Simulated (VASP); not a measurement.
# SnGe5 (P3m1) in VASP: a series of runs, part 2 of 2

VASP 6.6.1. The steps go on from the part before.

## Step 3: Relaxation of cell and atoms, r2SCAN

This run uses another cell than the first one, of 25.99 Å³/atom.

Input file POSCAR:

```
SnGe5
1.0
    4.1984127717      0.0000000000      0.0000000000
   -2.0992063859      3.6359321159      0.0000000000
    0.0000000000      0.0000000000     10.2137971410
Ge Sn
5 1
Direct
    0.0000000000      0.0000000000     -0.0137062231
    0.6666666667      0.3333333333      0.6658313781
    0.3333333333      0.6666666667      0.3469452623
    0.6666666667      0.3333333333      0.9108861367
    0.3333333333      0.6666666667      0.5907033189
    0.0000000000      0.0000000000      0.2493401270
```

Input file INCAR.step1:

```
PREC = Accurate
ENCUT = 600
ISMEAR = -1
SIGMA = 0.02
LREAL = F
LASPH = T
NELM = 100
GGA = PE
ALGO = Normal
EDIFF = 1E-4
LWAVE = T
LCHARG = F
```

Input file INCAR.step2:

```
PREC = Accurate
ENCUT = 600
EDIFF = 1E-6
ISMEAR = -1
SIGMA = 0.02
LREAL = F
LASPH = T
NELM = 100
ALGO = Normal
ISIF = 3
LWAVE = F
LCHARG = F
METAGGA = R2SCAN
LMIXTAU = T
IBRION = 2
NSW = 80
EDIFFG = -0.005
ISTART = 1
```

Input file KPOINTS:

```
Automatic mesh
0
Gamma
  6 6 2
```

Potentials or basis: VASP PAW PBE potentials, release 64 (Ge_d, Sn_d).

Run with:

```bash
$ cat potpaw_PBE.64/Ge_d/POTCAR potpaw_PBE.64/Sn_d/POTCAR > POTCAR
$ cp INCAR.step1 INCAR
$ mpirun -np 1 vasp_std > vasp.out
$ cp INCAR.step2 INCAR
$ mpirun -np 1 vasp_std > vasp.out
```

OUTCAR:

```text
PREC = Accurate
   ENCUT = 600
   EDIFF = 1E-6
   ISMEAR = -1
   LREAL = F
   LASPH = T
   NELM = 100
   ISIF = 3
   METAGGA = R2SCAN
   IBRION = 2
   NSW = 80
   EDIFFG = -0.005
   ISTART = 1

 ion  position               nearest neighbor table
   1  0.000  0.000  0.986-   4 2.54   4 2.54   4 2.54   6 2.69
   2  0.667  0.333  0.666-   4 2.50   5 2.54   5 2.54   5 2.54
   3  0.333  0.667  0.347-   5 2.49   6 2.62   6 2.62   6 2.62
   4  0.667  0.333  0.911-   2 2.50   1 2.54   1 2.54   1 2.54
   5  0.333  0.667  0.591-   3 2.49   2 2.54   2 2.54   2 2.54
   6  0.000  0.000  0.249-   3 2.62   3 2.62   3 2.62   1 2.69

  LATTYP: Found a hexagonal cell.
 ALAT       =     4.1984127717
 C/A-ratio  =     2.4327758361

  Lattice vectors:

 A1 = (   4.1984127717,   0.0000000000,   0.0000000000)
 A2 = (  -2.0992063859,   3.6359321159,   0.0000000000)
 A3 = (   0.0000000000,   0.0000000000,  10.2137971410)

Analysis of symmetry for initial positions (statically):
=====================================================================
 Subroutine PRICEL returns:
 Original cell was already a primitive cell.

 Routine SETGRP: Setting up the symmetry group for a
 hexagonal supercell.

 Subroutine GETGRP returns: Found  6 space group operations
 (whereof  6 operations were pure point group operations)
 out of a pool of 24 trial point group operations.

The static configuration has the point symmetry C_3v.

Analysis of symmetry for dynamics (positions and initial velocities):
=====================================================================
 Subroutine PRICEL returns:
 Original cell was already a primitive cell.

 Routine SETGRP: Setting up the symmetry group for a
 hexagonal supercell.

 Subroutine GETGRP returns: Found  6 space group operations
 (whereof  6 operations were pure point group operations)
 out of a pool of 24 trial point group operations.

The dynamic configuration has the point symmetry C_3v.

 Subroutine INISYM returns: Found  6 space group operations
 (whereof  6 operations are pure point group operations),
 and found     1 'primitive' translations

[... 109 lines left out ...]
   IMIX   =      4    mixing-type and parameters
     AMIX     =   0.40;   BMIX     =  1.00
     AMIX_MAG =   1.60;   BMIX_MAG =  1.00
  volume/ion in A,a.u.               =      25.99       175.36
  Fermi-wavevector in a.u.,A,eV,Ry     =   1.332105  2.517314 24.143599  1.774504
  Thomas-Fermi vector in A             =   2.461065
   LORBIT       =      0    0 simple, 1 ext, 2 COOP (PROOUT), +10 PAW based schemes
   METAGGA = R2SCAN    functional components
   LHFCALC =     F    Hartree Fock is set to
   AEXX    =    0.0000 exact exchange contribution
   IVDW    =     0    specifies the selected vdW correction
   LEPSILON=     F    determine dielectric tensor
   LRPA    =     F    only Hartree local field effects (RPA)
 conjugate gradient relaxation of ions
 non-spin polarized calculation
  energy-cutoff  :      600.00
  volume of cell :      155.92
 maximum number of plane-waves:      5232
 NGX is ok and might be reduce to    36
   NGX = 17   NGY = 17   NGZ = 41

--------------------------------------- Ionic step        1  -------------------------------------------

 number of electron      83.9999981 magnetization

 Free energy of the ion-electron system (eV)
  ---------------------------------------------------
  ext. energy  EPLUGINS =         0.00000000
  ---------------------------------------------------
  free energy    TOTEN  =       -93.75038312 eV

  energy without entropy =      -93.75032948  energy(sigma->0) =      -93.75035630

 E-fermi :   4.3932     XC(G=0): -10.2656

 val. band max:        4.2808669870   @ k =   0.0000   0.0000   0.5000
 cond. band min:       4.4936852465   @ k =   0.0000   0.0000   0.0000
 fundamental gap:      0.2128182595
 Fermi energy:         4.3931964492

 k-point     1 :       0.0000    0.0000    0.0000
  band No.  band energies     occupation
      1     -21.0717      2.00000
      2     -21.0717      2.00000
      3     -21.0635      2.00000
      4     -21.0618      2.00000
      5     -21.0618      2.00000
      6     -21.0217      2.00000
[... 844 lines left out ...]
  FREE ENERGIE OF THE ION-ELECTRON SYSTEM (eV)
  ---------------------------------------------------
  free  energy   TOTEN  =       -93.8009857334 eV

  energy  without entropy=      -93.8009218743  energy(sigma->0) =      -93.80095380

[... ionic steps 4 to 12 ...]

--------------------------------------- Ionic step       13  -------------------------------------------

 number of electron      83.9999979 magnetization

------------------------ aborting loop because EDIFF is reached ----------------------------------------
[... 75 lines left out ...]
--------------------------------------- Ionic step       15  -------------------------------------------

 number of electron      83.9999980 magnetization

 Free energy of the ion-electron system (eV)
  ---------------------------------------------------
  ext. energy  EPLUGINS =         0.00000000
  ---------------------------------------------------
  free energy    TOTEN  =       -93.80103485 eV

  energy without entropy =      -93.80096334  energy(sigma->0) =      -93.80099909

 E-fermi :   4.8212     XC(G=0): -10.4772

 val. band max:        4.7274937704   @ k =   0.0000   0.0000   0.5000
 cond. band min:       4.9141327498   @ k =   0.0000   0.0000   0.0000
 fundamental gap:      0.1866389794
 Fermi energy:         4.8211919304

 k-point     1 :       0.0000    0.0000    0.0000
  band No.  band energies     occupation
      1     -20.7167      2.00000
      2     -20.7167      2.00000
      3     -20.7106      2.00000
      4     -20.7047      2.00000
      5     -20.7047      2.00000
      6     -20.6614      2.00000
[... 764 lines left out ...]
  FREE ENERGIE OF THE ION-ELECTRON SYSTEM (eV)
  ---------------------------------------------------
  free  energy   TOTEN  =       -93.8010348474 eV

  energy  without entropy=      -93.8009633375  energy(sigma->0) =      -93.80099909

 reached required accuracy - stopping structural energy minimisation
```

OSZICAR.step1:

```text
N       E                     dE             d eps       ncg     rms          rms(c)
DAV:   1     0.966642553447E+03    0.96664E+03   -0.44147E+04  1626   0.457E+03
DAV:   2     0.180117316063E+03   -0.78653E+03   -0.76657E+03  1400   0.108E+03
DAV:   3    -0.102754001398E+02   -0.19039E+03   -0.18745E+03  1474   0.280E+02
DAV:   4    -0.259435898156E+02   -0.15668E+02   -0.15405E+02  1640   0.894E+01
DAV:   5    -0.264023189727E+02   -0.45873E+00   -0.45711E+00  1550   0.171E+01    0.521E+00
DAV:   6    -0.262356015036E+02    0.16672E+00   -0.25870E-01  2288   0.928E+00    0.303E+00
DAV:   7    -0.261671069654E+02    0.68495E-01   -0.22617E-01  1574   0.492E+00    0.360E-01
DAV:   8    -0.261713033029E+02   -0.41963E-02   -0.44478E-02  1584   0.415E+00    0.178E-01
DAV:   9    -0.261727935918E+02   -0.14903E-02   -0.72546E-03  1768   0.151E+00    0.107E-01
DAV:  10    -0.261735288311E+02   -0.73524E-03   -0.16763E-03  1846   0.741E-01    0.317E-02
DAV:  11    -0.261736865775E+02   -0.15775E-03   -0.54205E-04  1518   0.457E-01    0.143E-02
DAV:  12    -0.261737068134E+02   -0.20236E-04   -0.11401E-04   922   0.134E-01
   1 F= -.26173707E+02 E0= -.26173105E+02  d E =-.120365E-02
```

Wall time 86 min (1 thread of Oxide Virtual Turin-like, shared host); peak memory 0.4 GiB.

Results:

```
Free energy                           : -93.8010 eV
Relaxed volume                        : 24.92 Å³/atom
Relaxed cell                          : a = 4.140 Å, b = 4.140 Å, c = 10.073 Å, α = 90.00°, β = 90.00°, γ = 120.00°
Space group after relaxing (to 0.1 Å) : P3m1 (No. 156)
Energy gained by relaxing             : 8.4 meV/atom
Ionic steps                           : 15
Pressure after relaxing               : 0.0 GPa
Largest force after relaxing          : 0.004 eV/Å
Band gap on the k mesh                : zero (bands 42 and 43 overlap by 0.19 eV)
```

Forces in eV/Å, atoms in the order of the input:
```
Ge   0.000  0.000 -0.003
Ge   0.000  0.000 -0.002
Ge   0.000  0.000  0.001
Ge   0.000  0.000  0.004
Ge   0.000  0.000  0.000
Sn   0.000  0.000  0.000
```

Step by step:
```tsv
step	energy change (eV)	largest force (eV/Å)	pressure (GPa)	volume (Å³)
1	0.0000	0.0794	-2.39	155.92
2	-0.0438	0.0645	1.07	147.33
3	-0.0506	0.0256	0.01	149.54
4	-0.0506	0.0241	-0.06	149.67
5	-0.0506	0.0111	-0.03	149.64
6	-0.0506	0.0110	0.01	149.63
7	-0.0506	0.0084	0.00	149.64
8	-0.0506	0.0079	-0.06	149.64
9	-0.0506	0.0096	-0.02	149.64
10	-0.0506	0.0074	-0.03	149.58
11	-0.0506	0.0072	0.09	149.57
12	-0.0506	0.0083	-0.05	149.58
13	-0.0506	0.0077	-0.04	149.58
14	-0.0506	0.0081	-0.01	149.57
15	-0.0507	0.0041	0.00	149.51
```

Final structure:
```
Ge Sn
1.0
     4.14001    0.00000    0.00000
    -2.07000    3.58535    0.00000
     0.00000    0.00000   10.07275
Ge Sn
5 1
Direct
  0.00000 0.00000 0.98636
  0.66667 0.33333 0.66596
  0.33333 0.66667 0.34704
  0.66667 0.33333 0.91065
  0.33333 0.66667 0.59055
  0.00000 0.00000 0.24944
```

Caveat: semilocal functionals underestimate gaps, and a narrow one can read as zero; the PAW data sets were made with another functional, which shifts forces and pressure a little; spin-orbit coupling is left out, which moves the levels of the heavy elements.

The gap in the log of VASP goes by the Fermi energy; the results here count the filled bands.